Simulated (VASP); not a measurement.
# HfS2 (P-3m1) in VASP: notebook

The runs below take HfS2 through single point, with HSE06, r2SCAN.

Program: VASP 6.6.1. These are calculated values, not measurements. Logs are shortened: lines on timing, memory, paths and dates and some standing lists are left out, and cuts for length are marked.

### Step 1. The cell of the first run

Symmetry: P-3m1, No. 164, trigonal system. The conventional cell has a = 3.485 Å, b = 3.485 Å, c = 5.973 Å, α = 90.00°, β = 90.00°, γ = 120.00°. Within 3.3 Å of Hf (site symmetry -3m) lie 6 S at 2.51 Å. Within 3.3 Å of S (site symmetry 3m) lie 3 Hf at 2.51 Å.

### Step 2. Single point, HSE06 (epitaxial xy strain -4.0%)

The input, POSCAR:

```
HfS2
1.0
    3.4850841201      0.0000000000      0.0000000000
   -1.7425420600      3.0181713824      0.0000000000
    0.0000000000      0.0000000000      5.9726340818
Hf S
1 2
Direct
    0.0000000000      0.0000000000      0.0000000000
    0.3333333333      0.6666666667      0.2512889463
    0.6666666667      0.3333333333      0.7487110537
```

The input, INCAR.step1:

```
SYSTEM = HfS2
PREC     = Accurate       ! precision mode
ENCUT    = 400            ! plane-wave cutoff, eV
EDIFF    = 1E-5           ! SCF threshold, eV
ISMEAR   = 0              ! smearing method
SIGMA    = 0.01           ! smearing width, eV
LREAL    = .False.        ! projectors in reciprocal space
LASPH    = .True.         ! aspherical terms in the spheres
NELM     = 120            ! most SCF steps
ALGO     = Normal         ! electronic algorithm
ISIF     = 2              ! what is computed and relaxed
LWAVE    = .True.         ! write WAVECAR
LCHARG   = .False.        ! write CHGCAR
NBANDS   = 18             ! bands
GGA      = PE             ! functional
GGA_COMPAT= .False.
```

The input, INCAR.step2:

```
SYSTEM = HfS2
PREC     = Accurate       ! precision mode
ENCUT    = 400            ! plane-wave cutoff, eV
EDIFF    = 1E-6           ! SCF threshold, eV
ISMEAR   = 0              ! smearing method
SIGMA    = 0.01           ! smearing width, eV
LREAL    = .False.        ! projectors in reciprocal space
LASPH    = .True.         ! aspherical terms in the spheres
NELM     = 120            ! most SCF steps
ALGO     = Normal         ! electronic algorithm
ISIF     = 2              ! what is computed and relaxed
LWAVE    = .False.        ! write WAVECAR
LCHARG   = .False.        ! write CHGCAR
GGA      = PE             ! functional
LHFCALC  = .True.         ! exact exchange
HFSCREEN = 0.2079         ! screening, 1/A
PRECFOCK = Normal       
NBANDS   = 18             ! bands
ISTART   = 1            
GGA_COMPAT= .False.
```

The input, KPOINTS:

```
regular mesh
0
Gamma
  6 6 4
  0 0 0
```

Potentials or basis: VASP PAW PBE potentials, release 64 (Hf_pv, S).

The run is started by

```
$ cat potpaw_PBE.64/Hf_pv/POTCAR potpaw_PBE.64/S/POTCAR > POTCAR
$ cp INCAR.step1 INCAR
$ mpirun -np 1 vasp_std > vasp.out
$ cp INCAR.step2 INCAR
$ mpirun -np 1 vasp_std > vasp.out
```

OUTCAR:

```text
SYSTEM = HfS2
   PREC = Accurate
   ENCUT = 400
   EDIFF = 1E-6
   ISMEAR = 0
   LREAL = .False.
   LASPH = .True.
   NELM = 120
   ISIF = 2
   GGA = PE
   LHFCALC = .True.
   HFSCREEN = 0.2079
   PRECFOCK = Normal
   ISTART = 1

 ion  position               nearest neighbor table
   1  0.000  0.000  0.000-   2 2.51   3 2.51   3 2.51   2 2.51   3 2.51   2 2.51
   2  0.333  0.667  0.251-   1 2.51   1 2.51   1 2.51
   3  0.667  0.333  0.749-   1 2.51   1 2.51   1 2.51

  LATTYP: Found a hexagonal cell.
 ALAT       =     3.4850841201
 C/A-ratio  =     1.7137704216

  Lattice vectors:

 A1 = (   3.4850841201,   0.0000000000,   0.0000000000)
 A2 = (  -1.7425420600,   3.0181713824,   0.0000000000)
 A3 = (   0.0000000000,   0.0000000000,   5.9726340818)

Analysis of symmetry for initial positions (statically):
=====================================================================
 Subroutine PRICEL returns:
 Original cell was already a primitive cell.

 Routine SETGRP: Setting up the symmetry group for a
 hexagonal supercell.

 Subroutine GETGRP returns: Found 12 space group operations
 (whereof 12 operations were pure point group operations)
 out of a pool of 24 trial point group operations.

The static configuration has the point symmetry D_3d.

Analysis of symmetry for dynamics (positions and initial velocities):
=====================================================================
 Subroutine PRICEL returns:
 Original cell was already a primitive cell.

 Routine SETGRP: Setting up the symmetry group for a
 hexagonal supercell.

 Subroutine GETGRP returns: Found 12 space group operations
 (whereof 12 operations were pure point group operations)
 out of a pool of 24 trial point group operations.

The dynamic configuration has the point symmetry D_3d.

 Subroutine INISYM returns: Found 12 space group operations
 (whereof 12 operations are pure point group operations),
 and found     1 'primitive' translations

----------------------------------------------------------------------------------------

                                     Primitive cell

  volume of cell :      62.8236

  direct lattice vectors                    reciprocal lattice vectors
[... 93 lines left out ...]
   NFREE  =      0    steps in history (QN), initial steepest desc. (CG)
   ISIF   =      2    stress and relaxation
   ISYM   =      3    0-nonsym 1-usesym 2-fastsym
   POTIM  = 0.5000    time-step for ionic-motion
   TEBEG  =    0.0;   TEEND  =   0.0 temperature during run
   PSTRESS=    0.0 pullay stress
   NELECT =      22.0000    total number of electrons
   NUPDOWN=      -1.0000    fix difference up-down
   EMIN   =  10.00;   EMAX   =-10.00  energy-range for DOS
   EFERMI =   0.00;   METHOD = LEGACY
   ISMEAR =     0;   SIGMA  =   0.01  broadening in eV -4-tet -1-fermi 0-gaus
   EFERMI_NEDOS =   21; number of points for ismear=-14 and -15
   IALGO  =     38    algorithm
   IMIX   =      1    mixing-type and parameters
     AMIX     =   0.40;   BMIX     =  1.00
     AMIX_MAG =   1.60;   BMIX_MAG =  1.00
  volume/ion in A,a.u.               =      20.94       141.32
  Fermi-wavevector in a.u.,A,eV,Ry     =   1.153917  2.180588 18.116501  1.331525
  Thomas-Fermi vector in A             =   2.290558
   LORBIT       =      0    0 simple, 1 ext, 2 COOP (PROOUT), +10 PAW based schemes
   GGA     = PE    functional components
   LHFCALC =     T    Hartree Fock is set to
   PRECFOCK=normal    Normal, Fast or Accurate (Low or Medium for compatibility)
   ENCUT4O =  -1.0   cutoff for four orbital integrals eV
   NKREDX  =     1    reduce k-point grid by
   NKREDY  =     1    reduce k-point grid by
   NKREDZ  =     1    reduce k-point grid by
   AEXX    =    0.2500 exact exchange contribution
   HFSCREEN=    0.2079 screening length (either q_TF or 0.3 A-1)
   HFSCREENC=   0.2079 screening length for correlation (either q_TF or 0.3 A-1)
   ENCUTFOCK=  -1.0 apply spherical cutoff to Coloumb kernel
   IVDW    =     0    specifies the selected vdW correction
   LEPSILON=     F    determine dielectric tensor
   LRPA    =     F    only Hartree local field effects (RPA)
 non-spin polarized calculation
 Gauss-broadening in eV      SIGMA  =   0.01
  energy-cutoff  :      400.00
  volume of cell :       62.82
 maximum number of plane-waves:      1184
 NGX is ok and might be reduce to    24

 number of electron      21.9999994 magnetization

 Free energy of the ion-electron system (eV)
  ---------------------------------------------------
  ext. energy  EPLUGINS =         0.00000000
  ---------------------------------------------------
  free energy    TOTEN  =       -26.79851690 eV

  energy without entropy =      -26.79851690  energy(sigma->0) =      -26.79851690

 E-fermi :   3.6332     XC(G=0):  -8.2532

 val. band max:        3.4742849450   @ k =   0.0000   0.0000   0.0000
 cond. band min:       4.7535196594   @ k =   0.5000   0.0000   0.5000
 fundamental gap:      1.2792347144
 Fermi energy:         3.6332277168

 k-point     1 :       0.0000    0.0000    0.0000
  band No.  band energies     occupation
      1     -29.2931      2.00000
      2     -29.1216      2.00000
      3     -29.1216      2.00000
      4     -11.4937      2.00000
      5      -9.5386      2.00000
      6      -2.4279      2.00000
[... 481 lines left out ...]
      5      -9.4974      2.00000
      6      -0.9893      2.00000
[... 10 lines left out ...]
     17      12.8675      0.00000
     18      13.7039      0.00000

------------------------ aborting loop because EDIFF is reached ----------------------------------------

  FORCE on cell =-STRESS in cart. coord.  units (eV):
  Direction    XX          YY          ZZ          XY          YZ          ZX
  --------------------------------------------------------------------------------------
  -------------------------------------------------------------------------------------
  Total        3.1297595      3.1297595      0.1137973      0.0000000     -0.0000000      0.0000000
  in kB       79.8175651     79.8175651      2.9021467      0.0000000     -0.0000000      0.0000000
  external PRESSURE =      54.1790923 kB  Pullay stress =       0.0000000 kB

 VOLUME and BASIS-vectors are now :
 -----------------------------------------------------------------------------
  energy-cutoff  :      400.00
  volume of cell :       62.82
      direct lattice vectors                 reciprocal lattice vectors
     3.485084120  0.000000000  0.000000000     0.286937120  0.165663223  0.000000000
    -1.742542060  3.018171382  0.000000000     0.000000000  0.331326447  0.000000000
     0.000000000  0.000000000  5.972634082     0.000000000  0.000000000  0.167430314

 POSITION                                       TOTAL-FORCE (eV/Angst)
 -----------------------------------------------------------------------------------
      0.00000      0.00000      0.00000        -0.000000      0.000000      0.000000
     -0.00000      2.01211      1.50086        -0.000000     -0.000000     -0.212122
      1.74254      1.00606      4.47178         0.000000      0.000000      0.212122
 -----------------------------------------------------------------------------------
    total drift:                               -0.000003      0.000008     -0.000016

  FREE ENERGIE OF THE ION-ELECTRON SYSTEM (eV)
  ---------------------------------------------------
  free  energy   TOTEN  =       -26.7985168956 eV

  energy  without entropy=      -26.7985168956  energy(sigma->0) =      -26.79851690
```

OUTCAR.step1:

```text
SYSTEM = HfS2
   PREC = Accurate
   ENCUT = 400
   EDIFF = 1E-5
   ISMEAR = 0
   LREAL = .False.
   LASPH = .True.
   NELM = 120
[... 726 lines left out ...]
      0.00000      0.00000      0.00000        -0.000000      0.000000      0.000000
     -0.00000      2.01211      1.50086         0.000000      0.000000      0.085194
      1.74254      1.00606      4.47178        -0.000000     -0.000000     -0.085194
 -----------------------------------------------------------------------------------
    total drift:                                0.000000     -0.000000     -0.000000

  FREE ENERGIE OF THE ION-ELECTRON SYSTEM (eV)
  ---------------------------------------------------
  free  energy   TOTEN  =       -22.7301042310 eV

  energy  without entropy=      -22.7301042310  energy(sigma->0) =      -22.73010423
```

OSZICAR.step1:

```text
N       E                     dE             d eps       ncg     rms          rms(c)
DAV:   1     0.813375643050E+02    0.81338E+02   -0.94867E+03   864   0.890E+02
DAV:   2    -0.196629235771E+02   -0.10100E+03   -0.98063E+02  1128   0.214E+02
DAV:   3    -0.242691829661E+02   -0.46063E+01   -0.45888E+01  1102   0.408E+01
DAV:   4    -0.243227769470E+02   -0.53594E-01   -0.53547E-01  1184   0.518E+00
DAV:   5    -0.243237163574E+02   -0.93941E-03   -0.93933E-03  1136   0.637E-01    0.550E+01
DAV:   6    -0.228358227519E+02    0.14879E+01   -0.37117E+00   956   0.947E+00    0.395E+01
DAV:   7    -0.227976069050E+02    0.38216E-01   -0.16898E+00   982   0.744E+00    0.337E+00
DAV:   8    -0.227345063127E+02    0.63101E-01   -0.24930E-01   914   0.296E+00    0.203E+00
DAV:   9    -0.227298573561E+02    0.46490E-02   -0.38071E-02  1078   0.107E+00    0.567E-01
DAV:  10    -0.227300462064E+02   -0.18885E-03   -0.30368E-03   996   0.303E-01    0.342E-01
DAV:  11    -0.227301270282E+02   -0.80822E-04   -0.34432E-04  1060   0.112E-01    0.242E-01
DAV:  12    -0.227301018347E+02    0.25194E-04   -0.90141E-05   992   0.536E-02    0.288E-02
DAV:  13    -0.227301042310E+02   -0.23964E-05   -0.89178E-06   634   0.184E-02
   1 F= -.22730104E+02 E0= -.22730104E+02  d E =-.436545E-28
```

Wall time 32 min (1 thread of Intel Xeon Platinum 8488C (Sapphire Rapids), shared host); peak memory 0.28 GiB.

Results:

* Free energy: -26.7985 eV
* Pressure: 5.4 GPa
* Largest force: 0.212 eV/Å
* Band gap on the k mesh: 1.28 eV (least direct gap 2.43 eV)

Forces on the atoms (eV/Å):
```
Hf   0.000  0.000  0.000
S    0.000  0.000 -0.212
S    0.000  0.000  0.212
```

Stress tensor (GPa, compression positive):
```
7.98 0.00 0.00
0.00 7.98 0.00
0.00 0.00 0.29
```

Caveat: the cell differs from its parent crystal (epitaxial xy strain -4.0%); the stress differs along the axes, from 0 to 8 GPa; the PAW data sets were made with another functional, which shifts forces and pressure a little; spin-orbit coupling is left out, which moves the levels of the heavy elements; this functional lacks dispersion, which binds layers or chains, so the pressure and a relaxed spacing across them are unreliable. A k mesh can miss the band edges.

(Continued in part 2 of 2.)
